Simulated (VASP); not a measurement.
# Sn3Ru (Cmcm) in VASP: a series of runs

The runs below take Sn3Ru through single point, with PBE.

All numbers are computed with VASP 6.6.1; they aren't measurements. Logs are shortened: lines on timing, memory, paths and dates and some standing lists are left out, and cuts for length are marked.

## 1. The cell of the first run

It takes space group Cmcm (No. 63, orthorhombic). Conventional cell: a = 4.157 Å, b = 9.564 Å, c = 8.817 Å, α = 90.00°, β = 90.00°, γ = 90.00°. Sn (site symmetry m2m) has 3 Ru at 2.83 to 2.85 Å and 10 Sn at 3.23 to 3.44 Å within 3.7 Å. Sn (site symmetry m) has 3 Ru at 2.83 to 2.94 Å and 9 Sn at 2.89 to 3.51 Å within 3.7 Å. Within 3.7 Å of Ru (site symmetry m2m) lie 9 Sn at 2.83 to 2.94 Å.

## 2. Single point, PBE

Contents of INCAR:

```
SYSTEM = Sn3Ru
  ALGO = Normal
  EDIFF = 1E-6
  ENCUT = 500
  GGA = PE
  GGA_COMPAT = .False.
  ISIF = 2
  ISMEAR = 0
  LASPH = .True.
  LCHARG = .True.
  LELF = .True.
  LREAL = .False.
  LVHAR = .True.
  LWAVE = .False.
  NBANDS = 66
  NELM = 120
  PREC = Accurate
  SIGMA = 0.1
```

Contents of KPOINTS:

```
k-points
0
Gamma
  6 6 2
  0 0 0
```

Contents of POSCAR:

```
Sn3Ru
1.0
    2.0785458688     -4.7818244157      0.0000000000
    2.0785458688      4.7818244157      0.0000000000
    0.0000000000      0.0000000000      8.8168255384
Sn Ru
6 2
Direct
    0.4268729146      0.5731270854      0.7500000000
    0.5731270854      0.4268729146      0.2500000000
    0.8562400021      0.1437599979      0.0507919413
    0.1437599979      0.8562400021      0.5507919413
    0.1437599979      0.8562400021      0.9492080587
    0.8562400021      0.1437599979      0.4492080587
    0.7231284800      0.2768715200      0.7500000000
    0.2768715200      0.7231284800      0.2500000000
```

Potentials or basis: VASP PAW PBE potentials, release 64 (Sn_d, Ru_pv).

On the command line:

```bash
cat potpaw_PBE.64/Sn_d/POTCAR potpaw_PBE.64/Ru_pv/POTCAR > POTCAR
mpirun -np 1 vasp_std > vasp.out
```

OUTCAR:

```text
SYSTEM = Sn3Ru
   EDIFF = 1E-6
   ENCUT = 500
   GGA = PE
   ISIF = 2
   ISMEAR = 0
   LASPH = .True.
   LREAL = .False.
   NELM = 120
   PREC = Accurate

 ion  position               nearest neighbor table
   1  0.427  0.573  0.750-   7 2.83   7 2.85   7 2.85   4 3.23   5 3.23   5 3.42   4 3.42   5 3.42
                             4 3.42   6 3.44   3 3.44   6 3.44   3 3.44
   2  0.573  0.427  0.250-   8 2.83   8 2.85   8 2.85   3 3.23   6 3.23   3 3.42   6 3.42   3 3.42
                             6 3.42   5 3.44   4 3.44   5 3.44   4 3.44
   3  0.856  0.144  0.051-   8 2.83   8 2.83   5 2.89   7 2.94   5 3.04   5 3.04   2 3.23   2 3.42
                             2 3.42   1 3.44   1 3.44   6 3.51
   4  0.144  0.856  0.551-   7 2.83   7 2.83   6 2.89   8 2.94   6 3.04   6 3.04   1 3.23   1 3.42
                             1 3.42   2 3.44   2 3.44   5 3.51
   5  0.144  0.856  0.949-   7 2.83   7 2.83   3 2.89   8 2.94   3 3.04   3 3.04   1 3.23   1 3.42
                             1 3.42   2 3.44   2 3.44   4 3.51
   6  0.856  0.144  0.449-   8 2.83   8 2.83   4 2.89   7 2.94   4 3.04   4 3.04   2 3.23   2 3.42
                             2 3.42   1 3.44   1 3.44   3 3.51
   7  0.723  0.277  0.750-   4 2.83   5 2.83   4 2.83   5 2.83   1 2.83   1 2.85   1 2.85   6 2.94
                             3 2.94
   8  0.277  0.723  0.250-   3 2.83   6 2.83   3 2.83   6 2.83   2 2.83   2 2.85   2 2.85   5 2.94
                             4 2.94

  LATTYP: Found a base centered orthorhombic cell.
 ALAT       =     4.1570917376
 B/A-ratio  =     2.3005623727
 C/A-ratio  =     2.1209119488

  Lattice vectors:

 A1 = (   2.0785458688,  -4.7818244157,   0.0000000000)
 A2 = (   2.0785458688,   4.7818244157,   0.0000000000)
 A3 = (   0.0000000000,   0.0000000000,   8.8168255384)

Analysis of symmetry for initial positions (statically):
=====================================================================
 Subroutine PRICEL returns:
 Original cell was already a primitive cell.

 Routine SETGRP: Setting up the symmetry group for a
 base centered orthorhombic supercell.

 Subroutine GETGRP returns: Found  8 space group operations
 (whereof  4 operations were pure point group operations)
 out of a pool of  8 trial point group operations.

The static configuration has the point symmetry C_2h.
 The point group associated with its full space group is D_2h.

Analysis of symmetry for dynamics (positions and initial velocities):
=====================================================================
 Subroutine PRICEL returns:
 Original cell was already a primitive cell.

[... 128 lines left out ...]
   POTIM  = 0.5000    time-step for ionic-motion
   TEBEG  =    0.0;   TEEND  =   0.0 temperature during run
   PSTRESS=    0.0 pullay stress
   NELECT =     112.0000    total number of electrons
   NUPDOWN=      -1.0000    fix difference up-down
   EMIN   =  10.00;   EMAX   =-10.00  energy-range for DOS
   EFERMI =   0.00;   METHOD = LEGACY
   ISMEAR =     0;   SIGMA  =   0.10  broadening in eV -4-tet -1-fermi 0-gaus
   EFERMI_NEDOS =   21; number of points for ismear=-14 and -15
   IALGO  =     38    algorithm
   IMIX   =      4    mixing-type and parameters
     AMIX     =   0.40;   BMIX     =  1.00
     AMIX_MAG =   1.60;   BMIX_MAG =  1.00
  volume/ion in A,a.u.               =      21.91       147.84
  Fermi-wavevector in a.u.,A,eV,Ry     =   1.410097  2.664697 27.053467  1.988374
  Thomas-Fermi vector in A             =   2.532086
   LORBIT       =      0    0 simple, 1 ext, 2 COOP (PROOUT), +10 PAW based schemes
   GGA     = PE    functional components
   LHFCALC =     F    Hartree Fock is set to
   AEXX    =    0.0000 exact exchange contribution
   IVDW    =     0    specifies the selected vdW correction
   LEPSILON=     F    determine dielectric tensor
   LRPA    =     F    only Hartree local field effects (RPA)
 non-spin polarized calculation
 Gauss-broadening in eV      SIGMA  =   0.10
  energy-cutoff  :      500.00
  volume of cell :      175.27
 maximum number of plane-waves:      4495
 NGX is ok and might be reduce to    40
   NGX = 19   NGY = 19   NGZ = 33

 number of electron     112.0000014 magnetization

 Free energy of the ion-electron system (eV)
  ---------------------------------------------------
  ext. energy  EPLUGINS =         0.00000000
  ---------------------------------------------------
  free energy    TOTEN  =       -41.91668159 eV

  energy without entropy =      -41.90025424  energy(sigma->0) =      -41.90846792

 E-fermi :   9.8392     XC(G=0): -11.3043

 val. band max:        9.8310791255   @ k =  -0.3333   0.1667   0.0000
 cond. band min:       9.8748396099   @ k =   0.1667   0.1667   0.0000
 fundamental gap:      0.0437604844
 Fermi energy:         9.8392102395

 k-point     1 :       0.0000    0.0000    0.0000
  band No.  band energies     occupation
      1     -32.5663      2.00000
      2     -32.5656      2.00000
      3     -32.5497      2.00000
      4     -32.5496      2.00000
      5     -32.4883      2.00000
      6     -32.4883      2.00000
[... 1645 lines left out ...]
     65      14.1621      0.00000
     66      14.1654      0.00000

 [... further k-points ...]

------------------------ aborting loop because EDIFF is reached ----------------------------------------

  FORCE on cell =-STRESS in cart. coord.  units (eV):
  Direction    XX          YY          ZZ          XY          YZ          ZX
  --------------------------------------------------------------------------------------
  -------------------------------------------------------------------------------------
  Total        0.1178239     -0.0482330      0.0462378      0.0000000     -0.0000000      0.0000000
  in kB        1.0770810     -0.4409195      0.4226809      0.0000000     -0.0000000      0.0000000
  external PRESSURE =       0.3529474 kB  Pullay stress =       0.0000000 kB

 VOLUME and BASIS-vectors are now :
 -----------------------------------------------------------------------------
  energy-cutoff  :      500.00
  volume of cell :      175.27
      direct lattice vectors                 reciprocal lattice vectors
     2.078545869 -4.781824416  0.000000000     0.240552786 -0.104562601  0.000000000
     2.078545869  4.781824416  0.000000000     0.240552786  0.104562601  0.000000000
     0.000000000  0.000000000  8.816825538     0.000000000  0.000000000  0.113419506

 POSITION                                       TOTAL-FORCE (eV/Angst)
 -----------------------------------------------------------------------------------
      2.07855      0.69936      6.61262         0.000000      0.005909      0.000000
      2.07855     -0.69936      2.20421         0.000000     -0.005909     -0.000000
      2.07855     -3.40695      0.44782         0.000000     -0.014416     -0.009369
      2.07855      3.40695      4.85624         0.000000      0.014416     -0.009369
      2.07855      3.40695      8.36900         0.000000      0.014416      0.009369
      2.07855     -3.40695      3.96059         0.000000     -0.014416      0.009369
      2.07855     -2.13392      6.61262         0.000000     -0.022236      0.000000
      2.07855      2.13392      2.20421         0.000000      0.022236      0.000000
 -----------------------------------------------------------------------------------
    total drift:                                0.000000     -0.000000      0.000000

  FREE ENERGIE OF THE ION-ELECTRON SYSTEM (eV)
  ---------------------------------------------------
  free  energy   TOTEN  =       -41.9166815938 eV

  energy  without entropy=      -41.9002542447  energy(sigma->0) =      -41.90846792
```

It took 5.9 min on 1 thread of Oxide Virtual Turin-like, shared host; peak memory 0.39 GiB.

Results:

```yaml
Free_energy: -41.9167 eV
Pressure: 0.0 GPa
Largest_force: 0.022 eV/Å
Band_gap_on_the_k_mesh: zero (bands 56 and 57 overlap by 0.82 eV)
```

Forces on the atoms (eV/Å):
```
Sn   0.000  0.006  0.000
Sn   0.000 -0.006  0.000
Sn   0.000 -0.014 -0.009
Sn   0.000  0.014 -0.009
Sn   0.000  0.014  0.009
Sn   0.000 -0.014  0.009
Ru   0.000 -0.022  0.000
Ru   0.000  0.022  0.000
```

Levels at points of the mesh, in eV from the Fermi level:
```csv
k point,band 53,band 54,band 55,band 56,band 57,band 58,band 59,band 60
"(0.00, 0.00, 0.00)",-1.78,-0.56,-0.48,0.09,0.24,1.21,1.70,1.73
"(0.50, 0.00, 0.00)",-1.63,-1.36,-1.32,-0.64,-0.21,0.81,1.02,1.47
"(0.50, 0.50, 0.00)",-1.80,-1.50,-0.88,0.52,0.93,1.34,1.81,1.95
"(0.00, 0.00, 0.50)",-0.77,-0.77,0.18,0.18,0.73,0.73,0.98,0.98
"(0.50, 0.00, 0.50)",-1.34,-1.34,-0.95,-0.95,0.24,0.24,0.54,0.54
"(0.50, 0.50, 0.50)",-1.10,-1.10,-0.77,-0.77,0.87,0.87,2.50,2.50
```

Caveat: spin-orbit coupling is left out, which moves the levels of the heavy elements.

## 3. Single point, PBE

This run uses another cell than the first one, of 25.55 Å³/atom.

Contents of INCAR:

```
SYSTEM = Sn3Ru
ALGO = Normal
EDIFF = 1E-6
ENCUT = 500
GGA = PE
GGA_COMPAT = .FALSE.
ISIF = 2
ISMEAR = 0
LASPH = .TRUE.
LCHARG = .TRUE.
LELF = .TRUE.
LREAL = .FALSE.
LVHAR = .TRUE.
LWAVE = .FALSE.
NBANDS = 66
NELM = 120
PREC = Accurate
SIGMA = 0.1
```

Contents of KPOINTS:

```
k-points
0
G
  6 6 2
  0 0 0
```

Contents of POSCAR:

```
Sn3Ru
1.0
    1.9488838521     -6.0340835199      0.0000000000
    1.9488838521      6.0340835199      0.0000000000
    0.0000000000      0.0000000000      8.6892845542
Sn Ru
6 2
Direct
    0.4136000000      0.5864000000      0.7500000000
    0.5864000000      0.4136000000      0.2500000000
    0.8521000000      0.1479000000      0.0665000000
    0.1479000000      0.8521000000      0.5665000000
    0.1479000000      0.8521000000      0.9335000000
    0.8521000000      0.1479000000      0.4335000000
    0.7568000000      0.2432000000      0.7500000000
    0.2432000000      0.7568000000      0.2500000000
```

Potentials or basis: VASP PAW PBE potentials, release 64 (Sn_d, Ru_pv).

On the command line:

```bash
cat potpaw_PBE.64/Sn_d/POTCAR potpaw_PBE.64/Ru_pv/POTCAR > POTCAR
mpirun -np 1 vasp_std > vasp.out
```

Wall time 7 min (1 thread of Oxide Virtual Turin-like, shared host); peak memory 0.51 GiB.

The run converged. Its results:

```yaml
Free_energy: -40.4292 eV
Pressure: -4.3 GPa
Largest_force: 0.515 eV/Å
Band_gap_on_the_k_mesh: zero (bands 56 and 57 overlap by 1.22 eV)
```

Forces on the atoms (eV/Å):
```
Sn   0.000 -0.018  0.000
Sn   0.000  0.018  0.000
Sn   0.000  0.261 -0.444
Sn   0.000 -0.261 -0.444
Sn   0.000 -0.261  0.444
Sn   0.000  0.261  0.444
Ru   0.000  0.044  0.000
Ru   0.000 -0.044  0.000
```

Stress tensor (GPa, compression positive):
```
-5.08  0.00  0.00
 0.00 -4.94  0.00
 0.00  0.00 -2.77
```

Levels at points of the mesh, in eV from the Fermi level:
| k point | band 53 | band 54 | band 55 | band 56 | band 57 | band 58 | band 59 | band 60 |
| --- | --- | --- | --- | --- | --- | --- | --- | --- |
| (0.00, 0.00, 0.00) | -1.12 | -0.37 | -0.12 | 0.28 | 0.89 | 0.92 | 1.97 | 2.79 |
| (0.50, 0.00, 0.00) | -0.60 | -0.51 | -0.45 | -0.42 | -0.19 | -0.07 | 0.18 | 0.98 |
| (0.50, 0.50, 0.00) | -0.61 | -0.45 | 0.15 | 0.87 | 1.02 | 1.30 | 1.73 | 1.85 |
| (0.00, 0.00, 0.50) | -0.38 | -0.38 | 0.18 | 0.18 | 1.30 | 1.30 | 1.96 | 1.96 |
| (0.50, 0.00, 0.50) | -0.63 | -0.63 | -0.46 | -0.46 | -0.18 | -0.18 | 0.41 | 0.41 |
| (0.50, 0.50, 0.50) | -0.51 | -0.51 | 0.56 | 0.56 | 1.18 | 1.18 | 1.53 | 1.53 |

Caveat: the k points lie up to 0.36 Å⁻¹ apart, too coarse for converged energies and pressures of a metal; spin-orbit coupling is left out, which moves the levels of the heavy elements.

The gap in the log of VASP goes by the Fermi energy; the results here count the filled bands.